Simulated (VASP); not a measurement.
# LaSiSe (P4/nmm) in VASP: single point with r2SCAN

Aim: the single point of LaSiSe with r2SCAN.

Program: VASP 6.6.1. These are calculated values, not measurements. Logs are shortened: lines on timing, memory, paths and dates and some standing lists are left out, and cuts for length are marked.

## 1. The cell of the first run

Symmetry: P4/nmm, No. 129, tetragonal system. The conventional cell has a = 3.988 Å, b = 3.988 Å, c = 9.632 Å, α = 90.00°, β = 90.00°, γ = 90.00°. Within 4.0 Å of La (site symmetry 4mm) lie 5 Se at 2.97 to 3.26 Å and 4 Si at 3.37 Å and 4 La at 3.99 Å. Si (site symmetry -4m2) has 4 Si at 2.82 Å and 4 La at 3.37 Å within 3.7 Å. Se (site symmetry 4mm) has 5 La at 2.97 to 3.26 Å and 8 Se at 3.66 to 3.99 Å and 4 Si at 4.16 Å within 4.2 Å.

## 2. Single point, r2SCAN

Input file POSCAR:

```
LaSiSe
1.0
    3.9879043648      0.0000000000      0.0000000000
    0.0000000000      3.9879043648      0.0000000000
    0.0000000000      0.0000000000      9.6319602773
La Si Se
2 2 2
Direct
    0.0000000000      0.5000000000      0.2826310471
    0.5000000000      0.0000000000      0.7173689529
    0.0000000000      0.0000000000      0.0000000000
    0.5000000000      0.5000000000      0.0000000000
    0.0000000000      0.5000000000      0.6214418910
    0.5000000000      0.0000000000      0.3785581090
```

Input file INCAR.step1:

```
ALGO     = Normal         # electronic algorithm
EDIFF    = 1E-4           # SCF threshold, eV
ENCUT    = 520            # plane-wave cutoff, eV
GGA      = PE             # functional
ISMEAR   = -1             # smearing method
LASPH    = True           # aspherical terms in the spheres
LCHARG   = False          # write CHGCAR
LREAL    = False          # projectors in reciprocal space
LWAVE    = True           # write WAVECAR
NBANDS   = 30             # bands
NELM     = 60             # most SCF steps
PREC     = Accurate       # precision mode
SIGMA    = 0.1            # smearing width, eV
```

Input file INCAR.step2:

```
ALGO     = Normal         # electronic algorithm
EDIFF    = 1E-7           # SCF threshold, eV
ENCUT    = 520            # plane-wave cutoff, eV
ISIF     = 2              # what is computed and relaxed
ISMEAR   = -1             # smearing method
ISTART   = 1            
LASPH    = True           # aspherical terms in the spheres
LCHARG   = True           # write CHGCAR
LELF     = True           # ELF
LMIXTAU  = True         
LREAL    = False          # projectors in reciprocal space
LVHAR    = True         
LWAVE    = False          # write WAVECAR
METAGGA  = R2SCAN         # meta-GGA
NBANDS   = 30             # bands
NELM     = 60             # most SCF steps
PREC     = Accurate       # precision mode
SIGMA    = 0.1            # smearing width, eV
```

Input file KPOINTS:

```
k-points
0
Gamma
  9 9 4
```

Potentials or basis: VASP PAW PBE potentials, release 64 (La, Si, Se).

Launch:

```console
> cat potpaw_PBE.64/La/POTCAR potpaw_PBE.64/Si/POTCAR potpaw_PBE.64/Se/POTCAR > POTCAR
> cp INCAR.step1 INCAR
> mpirun -np 1 vasp_std > vasp.out
> cp INCAR.step2 INCAR
> mpirun -np 1 vasp_std > vasp.out
```

OUTCAR:

```text
EDIFF = 1E-7
   ENCUT = 520
   ISIF = 2
   ISMEAR = -1
   ISTART = 1
   LASPH = True
   LREAL = False
   METAGGA = R2SCAN
   NELM = 60
   PREC = Accurate

 ion  position               nearest neighbor table
   1  0.000  0.500  0.283-   6 2.97   6 2.97   6 2.97   6 2.97   4 3.37   4 3.37   3 3.37   3 3.37

   2  0.500  0.000  0.717-   5 2.97   5 2.97   5 2.97   5 2.97   4 3.37   3 3.37   3 3.37   4 3.37

   3  0.000  0.000  0.000-   4 2.82   4 2.82   4 2.82   4 2.82   2 3.37   2 3.37   1 3.37   1 3.37

   4  0.500  0.500  0.000-   3 2.82   3 2.82   3 2.82   3 2.82   2 3.37   1 3.37   1 3.37   2 3.37

   5  0.000  0.500  0.621-   2 2.97   2 2.97   2 2.97   2 2.97
   6  0.500  0.000  0.379-   1 2.97   1 2.97   1 2.97   1 2.97

  LATTYP: Found a simple tetragonal cell.
 ALAT       =     3.9879043648
 C/A-ratio  =     2.4152936972

  Lattice vectors:

 A1 = (   3.9879043648,   0.0000000000,   0.0000000000)
 A2 = (   0.0000000000,   3.9879043648,   0.0000000000)
 A3 = (   0.0000000000,   0.0000000000,   9.6319602773)

Analysis of symmetry for initial positions (statically):
=====================================================================
 Subroutine PRICEL returns:
 Original cell was already a primitive cell.

 Routine SETGRP: Setting up the symmetry group for a
 simple tetragonal supercell.

 Subroutine GETGRP returns: Found 16 space group operations
 (whereof  8 operations were pure point group operations)
 out of a pool of 16 trial point group operations.

The static configuration has the point symmetry D_2d.
 The point group associated with its full space group is D_4h.

Analysis of symmetry for dynamics (positions and initial velocities):
=====================================================================
 Subroutine PRICEL returns:
 Original cell was already a primitive cell.

 Routine SETGRP: Setting up the symmetry group for a
 simple tetragonal supercell.

 Subroutine GETGRP returns: Found 16 space group operations
 (whereof  8 operations were pure point group operations)
 out of a pool of 16 trial point group operations.

The dynamic configuration has the point symmetry D_2d.
 The point group associated with its full space group is D_4h.

 Subroutine INISYM returns: Found 16 space group operations
 (whereof  8 operations are pure point group operations),
 and found     1 'primitive' translations

----------------------------------------------------------------------------------------

                                     Primitive cell

  volume of cell :     153.1807

  direct lattice vectors                    reciprocal lattice vectors
     3.987904365  0.000000000  0.000000000     0.250758270  0.000000000  0.000000000
     0.000000000  3.987904365  0.000000000     0.000000000  0.250758270  0.000000000
     0.000000000  0.000000000  9.631960277     0.000000000  0.000000000  0.103821026

  length of vectors
     3.987904365  3.987904365  9.631960277     0.250758270  0.250758270  0.103821026

  position of ions in fractional coordinates (direct lattice)
     0.000000000  0.500000000  0.282631047
     0.500000000  0.000000000  0.717368953
     0.000000000  0.000000000  0.000000000
     0.500000000  0.500000000  0.000000000
     0.000000000  0.500000000  0.621441891
     0.500000000  0.000000000  0.378558109

  ion indices of the primitive-cell ions
   primitive index   ion index
                 1           1
                 2           2
                 3           3
                 4           4
                 5           5
                 6           6

----------------------------------------------------------------------------------------

 KPOINTS: k-points

Automatic generation of k-mesh.
 Grid dimensions read from file:
 generate k-points for:    9    9    4

 Generating k-lattice:

  Cartesian coordinates                     Fractional coordinates (reciprocal lattice)
     0.027862030  0.000000000  0.000000000     0.111111111  0.000000000  0.000000000
     0.000000000  0.027862030  0.000000000     0.000000000  0.111111111  0.000000000
     0.000000000  0.000000000  0.025955257     0.000000000  0.000000000  0.250000000

  Length of vectors
     0.027862030  0.027862030  0.025955257

  Shift w.r.t. Gamma in fractional coordinates (k-lattice)
     0.000000000  0.000000000  0.000000000

 Subroutine IBZKPT returns following result:
 ===========================================

 Found     45 irreducible k-points:

 Following reciprocal coordinates:
            Coordinates               Weight
  0.000000  0.000000  0.000000      1.000000
  0.111111  0.000000  0.000000      4.000000
  0.222222  0.000000  0.000000      4.000000
  0.333333  0.000000  0.000000      4.000000
  0.444444  0.000000  0.000000      4.000000
  0.111111  0.111111  0.000000      4.000000
[... 16 lines left out ...]
  0.333333  0.111111  0.250000     16.000000
  0.444444  0.111111  0.250000     16.000000
 [... further k-points ...]
   k-points           NKPTS =     45   k-points in BZ     NKDIM =     45   number of bands    NBANDS=     30
   number of dos      NEDOS =    301   number of ions     NIONS =      6
   total plane-waves  NPLWV =  64800
   dimension x,y,z NGX =    30 NGY =   30 NGZ =   72
   dimension x,y,z NGXF=    60 NGYF=   60 NGZF=  144
   ions per type =               2   2   2
   NGX,Y,Z   is equivalent  to a cutoff of  12.51, 12.51, 12.43 a.u.
   NGXF,Y,Z  is equivalent  to a cutoff of  25.01, 25.01, 24.85 a.u.
 SYSTEM =  unknown system
   PREC   = accura    normal or accurate (medium, high low for compatibility)
   ISTART =      1    job   : 0-new  1-cont  2-samecut
   ICHARG =      0    charge: 1-file 2-atom 10-const
   ISPIN  =      1    spin polarized calculation?
   LNONCOLLINEAR =      F non collinear calculations
   LSORBIT =      F    spin-orbit coupling
   LASPH  =      T    aspherical Exc in radial PAW
   ENCUT  =  520.0 eV  38.22 Ry    6.18 a.u.   7.41  7.41 17.91*2*pi/ulx,y,z
   NELM   =     60;   NELMIN=  2; NELMDL=  0     # of ELM steps
   EDIFF  = 0.1E-06   stopping-criterion for ELM
   LREAL  =      F    real-space projection
   EDIFFG = 0.1E-05   stopping-criterion for IOM
   NSW    =      0    number of steps for IOM
   IBRION =     -1    ionic relax: 0-MD 1-quasi-New 2-CG
   NFREE  =      0    steps in history (QN), initial steepest desc. (CG)
   ISIF   =      2    stress and relaxation
   ISYM   =      2    0-nonsym 1-usesym 2-fastsym
   POTIM  = 0.5000    time-step for ionic-motion
   TEBEG  =    0.0;   TEEND  =   0.0 temperature during run
   PSTRESS=    0.0 pullay stress
   NELECT =      42.0000    total number of electrons
   NUPDOWN=      -1.0000    fix difference up-down
   EMIN   =  10.00;   EMAX   =-10.00  energy-range for DOS
   EFERMI =   0.00;   METHOD = LEGACY
   ISMEAR =    -1;   SIGMA  =   0.10  broadening in eV -4-tet -1-fermi 0-gaus
   EFERMI_NEDOS =   21; number of points for ismear=-14 and -15
   IALGO  =     38    algorithm
   IMIX   =      4    mixing-type and parameters
     AMIX     =   0.40;   BMIX     =  1.00
     AMIX_MAG =   1.60;   BMIX_MAG =  1.00
  volume/ion in A,a.u.               =      25.53       172.29
  Fermi-wavevector in a.u.,A,eV,Ry     =   1.063547  2.009812 15.389978  1.131131
  Thomas-Fermi vector in A             =   2.199035
   LORBIT       =      0    0 simple, 1 ext, 2 COOP (PROOUT), +10 PAW based schemes
   METAGGA = R2SCAN    functional components
   LHFCALC =     F    Hartree Fock is set to
   AEXX    =    0.0000 exact exchange contribution
   IVDW    =     0    specifies the selected vdW correction
   LEPSILON=     F    determine dielectric tensor
   LRPA    =     F    only Hartree local field effects (RPA)
 non-spin polarized calculation
  energy-cutoff  :      520.00
  volume of cell :      153.18
 maximum number of plane-waves:      4211
 NGX is ok and might be reduce to    30

 number of electron      41.9999996 magnetization

 Free energy of the ion-electron system (eV)
  ---------------------------------------------------
  ext. energy  EPLUGINS =         0.00000000
  ---------------------------------------------------
  free energy    TOTEN  =      -113.23733066 eV

  energy without entropy =     -113.13695687  energy(sigma->0) =     -113.18714376

 E-fermi :   6.1677     XC(G=0): -10.2869

 val. band max:        6.1571801360   @ k =   0.1111   0.0000   0.5000
 cond. band min:       6.1913671986   @ k =   0.3333   0.1111   0.2500
 fundamental gap:      0.0341870626
 Fermi energy:         6.1677032138

 k-point     1 :       0.0000    0.0000    0.0000
  band No.  band energies     occupation
      1     -27.1580      2.00000
      2     -27.1523      2.00000
      3     -10.7550      2.00000
      4     -10.4792      2.00000
      5     -10.3330      2.00000
      6     -10.3330      2.00000
[... 22 lines left out ...]
     29       9.1650      0.00000
     30       9.2079      0.00000

 k-point     2 :       0.1111    0.0000    0.0000
  band No.  band energies     occupation
      1     -27.1532      2.00000
      2     -27.1478      2.00000
      3     -10.7544      2.00000
      4     -10.4892      2.00000
      5     -10.4265      2.00000
      6     -10.4054      2.00000
[... 22 lines left out ...]
     29       9.1459      0.00000
     30       9.2242      0.00000

 k-point     3 :       0.2222    0.0000    0.0000
  band No.  band energies     occupation
      1     -27.1407      2.00000
      2     -27.1363      2.00000
      3     -10.8258      2.00000
      4     -10.7126      2.00000
      5     -10.5316      2.00000
      6     -10.4441      2.00000
[... 22 lines left out ...]
     29       9.2296      0.00000
     30       9.2424      0.00000

 k-point     4 :       0.3333    0.0000    0.0000
  band No.  band energies     occupation
      1     -27.1263      2.00000
      2     -27.1234      2.00000
      3     -11.0195      2.00000
      4     -10.9754      2.00000
      5     -10.5201      2.00000
      6     -10.4326      2.00000
[... 22 lines left out ...]
     29       9.2386      0.00000
     30       9.2471      0.00000

 k-point     5 :       0.4444    0.0000    0.0000
  band No.  band energies     occupation
      1     -27.1164      2.00000
      2     -27.1154      2.00000
      3     -11.1520      2.00000
      4     -11.1390      2.00000
      5     -10.4719      2.00000
      6     -10.4391      2.00000
[... 22 lines left out ...]
     29       9.2527      0.00000
     30       9.2658      0.00000
[... 526 lines left out ...]
     29       9.1716      0.00000
     30       9.2539      0.00000

 k-point    22 :       0.2222    0.1111    0.2500
  band No.  band energies     occupation
      1     -27.1360      2.00000
      2     -27.1320      2.00000
      3     -10.8099      2.00000
      4     -10.6952      2.00000
      5     -10.5104      2.00000
      6     -10.4501      2.00000
[... 22 lines left out ...]
     29       9.1888      0.00000
     30       9.2438      0.00000

 k-point    23 :       0.3333    0.1111    0.2500
  band No.  band energies     occupation
      1     -27.1218      2.00000
      2     -27.1192      2.00000
      3     -10.9886      2.00000
      4     -10.9434      2.00000
      5     -10.5012      2.00000
      6     -10.4337      2.00000
[... 22 lines left out ...]
     29       9.2182      0.00000
     30       9.2389      0.00000

 k-point    24 :       0.4444    0.1111    0.2500
  band No.  band energies     occupation
      1     -27.1121      2.00000
      2     -27.1112      2.00000
      3     -11.1134      2.00000
      4     -11.1003      2.00000
      5     -10.4590      2.00000
      6     -10.4332      2.00000
[... 22 lines left out ...]
     29       9.2688      0.00000
     30       9.2826      0.00000

 [... further k-points ...]

------------------------ aborting loop because EDIFF is reached ----------------------------------------

  FORCE on cell =-STRESS in cart. coord.  units (eV):
  Direction    XX          YY          ZZ          XY          YZ          ZX
  --------------------------------------------------------------------------------------
  -------------------------------------------------------------------------------------
  Total       -0.1478189     -0.1478189     -0.1243636      0.0000000      0.0000000      0.0000000
  in kB       -1.5460957     -1.5460957     -1.3007676      0.0000000      0.0000000      0.0000000
  external PRESSURE =      -1.4643197 kB  Pullay stress =       0.0000000 kB

 VOLUME and BASIS-vectors are now :
 -----------------------------------------------------------------------------
  energy-cutoff  :      520.00
  volume of cell :      153.18
      direct lattice vectors                 reciprocal lattice vectors
     3.987904365  0.000000000  0.000000000     0.250758270  0.000000000  0.000000000
     0.000000000  3.987904365  0.000000000     0.000000000  0.250758270  0.000000000
     0.000000000  0.000000000  9.631960277     0.000000000  0.000000000  0.103821026

 POSITION                                       TOTAL-FORCE (eV/Angst)
 -----------------------------------------------------------------------------------
      0.00000      1.99395      2.72229         0.000000      0.000000     -0.003973
      1.99395      0.00000      6.90967        -0.000000      0.000000      0.003973
      0.00000      0.00000      0.00000         0.000000     -0.000000     -0.000000
      1.99395      1.99395      0.00000         0.000000      0.000000     -0.000000
      0.00000      1.99395      5.98570         0.000000      0.000000      0.009254
      1.99395      0.00000      3.64626         0.000000      0.000000     -0.009254
 -----------------------------------------------------------------------------------
    total drift:                                0.000000      0.000000      0.000000

  FREE ENERGIE OF THE ION-ELECTRON SYSTEM (eV)
  ---------------------------------------------------
  free  energy   TOTEN  =      -113.2373306551 eV

  energy  without entropy=     -113.1369568661  energy(sigma->0) =     -113.18714376
```

Run time: 18 min. Hardware: 1 thread of Intel Xeon (Emerald Rapids), shared host; peak memory 0.42 GiB.

What came out:

```yaml
Free_energy: -113.2373 eV
Pressure: -0.1 GPa
Largest_force: 0.009 eV/Å
Band_gap_on_the_k_mesh: zero (bands 21 and 22 overlap by 0.87 eV)
```

Forces in eV/Å, atoms in the order of the input:
```
La   0.000  0.000 -0.004
La   0.000  0.000  0.004
Si   0.000  0.000  0.000
Si   0.000  0.000  0.000
Se   0.000  0.000  0.009
Se   0.000  0.000 -0.009
```

Caveat: the PAW data sets were made with another functional, which shifts forces and pressure a little; spin-orbit coupling is left out, which moves the levels of the heavy elements.

The gap in the log of VASP goes by the Fermi energy; the results here count the filled bands.